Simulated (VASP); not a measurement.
# MgO (Fm-3m) in VASP: notebook

MgO is run at these levels: r2SCAN+rVV10; tasks: single point, relaxation of cell and atoms.

All numbers are computed with VASP 6.6.1; they aren't measurements. Logs are shortened: lines on timing, memory, paths and dates and some standing lists are left out, and cuts for length are marked.

**1. The cell of the first run**

It takes space group Fm-3m (No. 225, cubic). The conventional cell has a = 4.045 Å, b = 4.045 Å, c = 4.045 Å, α = 90.00°, β = 90.00°, γ = 90.00°. Mg (site symmetry m-3m) has 6 O at 2.02 Å within 2.7 Å. Within 2.7 Å of O (site symmetry m-3m) lie 6 Mg at 2.02 Å.

**2. Single point, r2SCAN+rVV10**

POSCAR reads:

```
MgO
1.0
    0.0000000000      2.0225352931      2.0225352931
    2.0225352931      0.0000000000      2.0225352931
    2.0225352931      2.0225352931      0.0000000000
Mg O
1 1
Direct
    0.0000000000      0.0000000000      0.0000000000
    0.5000000000      0.5000000000      0.5000000000
```

INCAR.step1 reads:

```
SYSTEM = MgO
ALGO = Normal
EDIFF = 1E-5
ENCUT = 660
GGA = PE
GGA_COMPAT = .False.
ISMEAR = 0
LASPH = .True.
LCHARG = .False.
LREAL = .False.
LWAVE = .True.
NBANDS = 11
NELM = 120
PREC = Accurate
SIGMA = 0.02
```

INCAR.step2 reads:

```
SYSTEM = MgO
ALGO = Normal
BPARAM = 11.95
CPARAM = 0.0093
EDIFF = 1E-6
ENCUT = 660
GGA_COMPAT = .False.
ISIF = 2
ISMEAR = 0
ISTART = 1
IVDW_NL = 2
LASPH = .True.
LCHARG = .False.
LMIXTAU = .True.
LREAL = .False.
LUSE_VDW = .True.
LWAVE = .False.
METAGGA = R2SCAN
NBANDS = 11
NELM = 120
PREC = Accurate
SIGMA = 0.02
```

KPOINTS reads:

```
k-points
0
Gamma
  10 10 10
  0 0 0
```

Potentials or basis: VASP PAW PBE potentials, release 64 (Mg, O).

The run is started by

```
$ cat potpaw_PBE.64/Mg/POTCAR potpaw_PBE.64/O/POTCAR > POTCAR
$ cp INCAR.step1 INCAR
$ mpirun -np 1 vasp_std > vasp.out
$ cp INCAR.step2 INCAR
$ mpirun -np 1 vasp_std > vasp.out
```

OUTCAR:

```text
SYSTEM = MgO
   BPARAM = 11.95
   EDIFF = 1E-6
   ENCUT = 660
   ISIF = 2
   ISMEAR = 0
   ISTART = 1
   IVDW_NL = 2
   LASPH = .True.
   LREAL = .False.
   METAGGA = R2SCAN
   NELM = 120
   PREC = Accurate

 ion  position               nearest neighbor table
   1  0.000  0.000  0.000-   2 2.02   2 2.02   2 2.02   2 2.02   2 2.02   2 2.02
   2  0.500  0.500  0.500-   1 2.02   1 2.02   1 2.02   1 2.02   1 2.02   1 2.02

  LATTYP: Found a face centered cubic cell.
 ALAT       =     4.0450705862

  Lattice vectors:

 A1 = (   0.0000000000,   2.0225352931,   2.0225352931)
 A2 = (   2.0225352931,   0.0000000000,   2.0225352931)
 A3 = (   2.0225352931,   2.0225352931,   0.0000000000)

Analysis of symmetry for initial positions (statically):
=====================================================================
 Subroutine PRICEL returns:
 Original cell was already a primitive cell.

 Routine SETGRP: Setting up the symmetry group for a
 face centered cubic supercell.

 Subroutine GETGRP returns: Found 48 space group operations
 (whereof 48 operations were pure point group operations)
 out of a pool of 48 trial point group operations.

The static configuration has the point symmetry O_h .

Analysis of symmetry for dynamics (positions and initial velocities):
=====================================================================
 Subroutine PRICEL returns:
 Original cell was already a primitive cell.

 Routine SETGRP: Setting up the symmetry group for a
 face centered cubic supercell.

 Subroutine GETGRP returns: Found 48 space group operations
 (whereof 48 operations were pure point group operations)
 out of a pool of 48 trial point group operations.

The dynamic configuration has the point symmetry O_h .

 Subroutine INISYM returns: Found 48 space group operations
 (whereof 48 operations are pure point group operations),
 and found     1 'primitive' translations

----------------------------------------------------------------------------------------

                                     Primitive cell

  volume of cell :      16.5470

  direct lattice vectors                    reciprocal lattice vectors
     0.000000000  2.022535293  2.022535293    -0.247214475  0.247214475  0.247214475
     2.022535293  0.000000000  2.022535293     0.247214475 -0.247214475  0.247214475
     2.022535293  2.022535293  0.000000000     0.247214475  0.247214475 -0.247214475

  length of vectors
[... 83 lines left out ...]
   LREAL  =      F    real-space projection
   EDIFFG = 0.1E-04   stopping-criterion for IOM
   NSW    =      0    number of steps for IOM
   IBRION =     -1    ionic relax: 0-MD 1-quasi-New 2-CG
   NFREE  =      0    steps in history (QN), initial steepest desc. (CG)
   ISIF   =      2    stress and relaxation
   ISYM   =      2    0-nonsym 1-usesym 2-fastsym
   POTIM  = 0.5000    time-step for ionic-motion
   TEBEG  =    0.0;   TEEND  =   0.0 temperature during run
   PSTRESS=    0.0 pullay stress
   NELECT =       8.0000    total number of electrons
   NUPDOWN=      -1.0000    fix difference up-down
   EMIN   =  10.00;   EMAX   =-10.00  energy-range for DOS
   EFERMI =   0.00;   METHOD = LEGACY
   ISMEAR =     0;   SIGMA  =   0.02  broadening in eV -4-tet -1-fermi 0-gaus
   EFERMI_NEDOS =   21; number of points for ismear=-14 and -15
   IALGO  =     38    algorithm
   IMIX   =      4    mixing-type and parameters
     AMIX     =   0.40;   BMIX     =  1.00
     AMIX_MAG =   1.60;   BMIX_MAG =  1.00
  volume/ion in A,a.u.               =       8.27        55.83
  Fermi-wavevector in a.u.,A,eV,Ry     =   1.284888  2.428087 22.462376  1.650938
  Thomas-Fermi vector in A             =   2.417055
   LORBIT       =      0    0 simple, 1 ext, 2 COOP (PROOUT), +10 PAW based schemes
   METAGGA = R2SCAN    functional components
   LHFCALC =     F    Hartree Fock is set to
   AEXX    =    0.0000 exact exchange contribution
   IVDW_NL    =     2    kernel type
   BPARAM     =11.9500
   IVDW    =     0    specifies the selected vdW correction
   LEPSILON=     F    determine dielectric tensor
   LRPA    =     F    only Hartree local field effects (RPA)
 non-spin polarized calculation
 Gauss-broadening in eV      SIGMA  =   0.02
  energy-cutoff  :      660.00
  volume of cell :       16.55
 maximum number of plane-waves:       648
   NGX = 11   NGY = 11   NGZ = 11

 number of electron       7.9999999 magnetization

 Free energy of the ion-electron system (eV)
  ---------------------------------------------------
  ext. energy  EPLUGINS =         0.00000000
  ---------------------------------------------------
  free energy    TOTEN  =       -15.78031373 eV

  energy without entropy =      -15.78031373  energy(sigma->0) =      -15.78031373

 E-fermi :   3.8602     XC(G=0): -12.2723

 val. band max:        3.7173844971   @ k =   0.0000   0.0000   0.0000
 cond. band min:      10.6064873657   @ k =   0.0000   0.0000   0.0000
 fundamental gap:      6.8891028687
 Fermi energy:         3.8602205649

 k-point     1 :       0.0000    0.0000    0.0000
  band No.  band energies     occupation
      1     -15.1537      2.00000
      2       3.7174      2.00000
      3       3.7174      2.00000
      4       3.7174      2.00000
      5      10.6065      0.00000
      6      21.2240      0.00000
      7      21.2240      0.00000
      8      21.2240      0.00000
      9      25.7069      0.00000
     10      27.6542      0.00000
     11      27.6542      0.00000
[... 309 lines left out ...]
 k-point    24 :       0.4000    0.3000    0.0000
  band No.  band energies     occupation
      1     -13.6521      2.00000
      2      -0.2991      2.00000
      3       2.2067      2.00000
      4       2.4540      2.00000
      5      14.9245      0.00000
      6      15.8779      0.00000
      7      19.8607      0.00000
      8      24.8602      0.00000
      9      25.1155      0.00000
     10      31.5699      0.00000
     11      34.8265      0.00000

 [... further k-points ...]
[... 5 lines left out ...]
  --------------------------------------------------------------------------------------
  -------------------------------------------------------------------------------------
  Total        2.2605681      2.2605681      2.2605681     -0.0000000      0.0000000     -0.0000000
  in kB      218.8819012    218.8819012    218.8819012     -0.0000000      0.0000000     -0.0000000
  external PRESSURE =     218.8819012 kB  Pullay stress =       0.0000000 kB

 VOLUME and BASIS-vectors are now :
 -----------------------------------------------------------------------------
  energy-cutoff  :      660.00
  volume of cell :       16.55
      direct lattice vectors                 reciprocal lattice vectors
     0.000000000  2.022535293  2.022535293    -0.247214475  0.247214475  0.247214475
     2.022535293  0.000000000  2.022535293     0.247214475 -0.247214475  0.247214475
     2.022535293  2.022535293  0.000000000     0.247214475  0.247214475 -0.247214475

 POSITION                                       TOTAL-FORCE (eV/Angst)
 -----------------------------------------------------------------------------------
      0.00000      0.00000      0.00000        -0.000000     -0.000000     -0.000000
      2.02254      2.02254      2.02254         0.000000      0.000000      0.000000
 -----------------------------------------------------------------------------------
    total drift:                               -0.000000     -0.000000      0.000000

  FREE ENERGIE OF THE ION-ELECTRON SYSTEM (eV)
  ---------------------------------------------------
  free  energy   TOTEN  =       -15.7803137326 eV

  energy  without entropy=      -15.7803137326  energy(sigma->0) =      -15.78031373
```

OUTCAR.step1:

```text
SYSTEM = MgO
   EDIFF = 1E-5
   ENCUT = 660
   GGA = PE
   ISMEAR = 0
   LASPH = .True.
   LREAL = .False.
[... 556 lines left out ...]
      0.00000      0.00000      0.00000         0.000000      0.000000      0.000000
      2.02254      2.02254      2.02254        -0.000000     -0.000000      0.000000
 -----------------------------------------------------------------------------------
    total drift:                               -0.000000     -0.000000      0.000000

  FREE ENERGIE OF THE ION-ELECTRON SYSTEM (eV)
  ---------------------------------------------------
  free  energy   TOTEN  =       -11.6998890935 eV

  energy  without entropy=      -11.6998890935  energy(sigma->0) =      -11.69988909
```

Wall time 76 s (1 thread of Intel Xeon 8481C, shared host); peak memory 0.22 GiB.

Results:

```yaml
Free_energy: -15.7803 eV
Pressure: 21.9 GPa
Band_gap_on_the_k_mesh: 6.89 eV
```

Levels at points of the mesh, in eV from the valence-band top:
| k point | band 1 | band 2 | band 3 | band 4 | band 5 | band 6 | band 7 | band 8 |
| --- | --- | --- | --- | --- | --- | --- | --- | --- |
| (0.00, 0.00, 0.00) | -18.87 | 0.00 | 0.00 | 0.00 | 6.89 | 17.51 | 17.51 | 17.51 |
| (0.50, 0.00, 0.00) | -17.29 | -5.20 | -0.83 | -0.83 | 9.59 | 15.26 | 18.71 | 18.71 |
| (0.50, 0.50, 0.00) | -17.00 | -4.64 | -1.56 | -1.56 | 10.12 | 12.47 | 15.67 | 22.35 |

Caveat: the cell stands under pressure; the PAW data sets were made with another functional, which shifts forces and pressure a little.

**3. Relaxation of cell and atoms, r2SCAN+rVV10, target pressure 23.2 GPa, at which the enthalpy is minimised**

This run uses another cell than the first one, of 9.37 Å³/atom.

POSCAR reads:

```
MgO
1.0
    0.0000000000      2.1085000000      2.1085000000
    2.1085000000      0.0000000000      2.1085000000
    2.1085000000      2.1085000000      0.0000000000
Mg O
1 1
Direct
    0.0000000000      0.0000000000      0.0000000000
    0.5000000000      0.5000000000      0.5000000000
```

INCAR.step1 reads:

```
SYSTEM = MgO
PREC = Accurate
ENCUT = 660
ISMEAR = 0
SIGMA = 0.02
LREAL = .FALSE.
LASPH = .TRUE.
NELM = 120
GGA = PE
ALGO = Normal
EDIFF = 1E-5
LWAVE = .TRUE.
LCHARG = .FALSE.
GGA_COMPAT = .FALSE.
IBRION = 2
ISIF = 3
EDIFFG = -0.005
NELMIN = 4
NSW = 100
```

INCAR.step2 reads:

```
SYSTEM = MgO
PREC = Accurate
ENCUT = 660
EDIFF = 1E-7
ISMEAR = 0
SIGMA = 0.02
LREAL = .FALSE.
LASPH = .TRUE.
NELM = 120
ALGO = Normal
ISIF = 3
LWAVE = .FALSE.
LCHARG = .FALSE.
METAGGA = R2SCAN
LMIXTAU = .TRUE.
LUSE_VDW = .TRUE.
IVDW_NL = 2
BPARAM = 11.95
CPARAM = 0.0093
IBRION = 2
NSW = 100
EDIFFG = -0.002
PSTRESS = 232.0
ISTART = 1
GGA_COMPAT = .FALSE.
NELMIN = 4
```

KPOINTS reads:

```
regular mesh
0
G
  10 10 10
  0 0 0
```

Potentials or basis: VASP PAW PBE potentials, release 64 (Mg, O).

The run is started by

```
$ cat potpaw_PBE.64/Mg/POTCAR potpaw_PBE.64/O/POTCAR > POTCAR
$ cp INCAR.step1 INCAR
$ mpirun -np 1 vasp_std > vasp.out
$ cp INCAR.step2 INCAR
$ mpirun -np 1 vasp_std > vasp.out
```

Wall time 10 min (1 thread of Intel Xeon 8481C, shared host); peak memory 0.28 GiB.

The run converged. Its results:

```
Free energy                                                : -15.7757 eV
Relaxed volume                                             : 8.24 Å³/atom
Relaxed cell                                               : a = 2.856 Å, b = 2.856 Å, c = 2.856 Å, α = 60.00°, β = 60.00°, γ = 60.00°
Space group after relaxing (to 0.1 Å)                      : Fm-3m (No. 225)
Energy change on relaxing (the run minimises the enthalpy) : +58.2 meV/atom
Ionic steps                                                : 6
Pressure after relaxing                                    : 23.2 GPa
Band gap on the k mesh                                     : 6.95 eV
```

The path:
```tsv
step	energy change (eV)	largest force (eV/Å)	pressure (GPa)	volume (Å³)
1	0.0000	0.0000	-3.89	18.75
2	0.5378	0.0000	59.17	14.77
3	0.1116	0.0000	22.67	16.50
4	0.1178	0.0000	23.36	16.46
5	0.1152	0.0000	23.07	16.48
6	0.1165	0.0000	23.22	16.47
```

Final structure:
```
CELL_PARAMETERS angstrom
0.00000 2.01941 2.01941
2.01941 0.00000 2.01941
2.01941 2.01941 0.00000
ATOMIC_POSITIONS crystal
Mg 0.00000 0.00000 0.00000
O 0.50000 0.50000 0.50000
```

Levels at points of the mesh, in eV from the valence-band top:
| k point | band 2 | band 3 | band 4 | band 5 | band 6 | band 7 |
| --- | --- | --- | --- | --- | --- | --- |
| (0.00, 0.00, 0.00) | 0.00 | 0.00 | 0.00 | 6.95 | 17.54 | 17.54 |
| (0.50, 0.00, 0.00) | -5.22 | -0.83 | -0.83 | 9.63 | 15.32 | 18.77 |
| (0.50, 0.50, 0.00) | -4.66 | -1.56 | -1.56 | 10.13 | 12.53 | 15.73 |

Caveat: the cell is relaxed towards a set pressure, so the run minimises the enthalpy, not the energy; the PAW data sets were made with another functional, which shifts forces and pressure a little. r2SCAN opens gaps a little over a GGA but as a rule still falls short of measured ones.
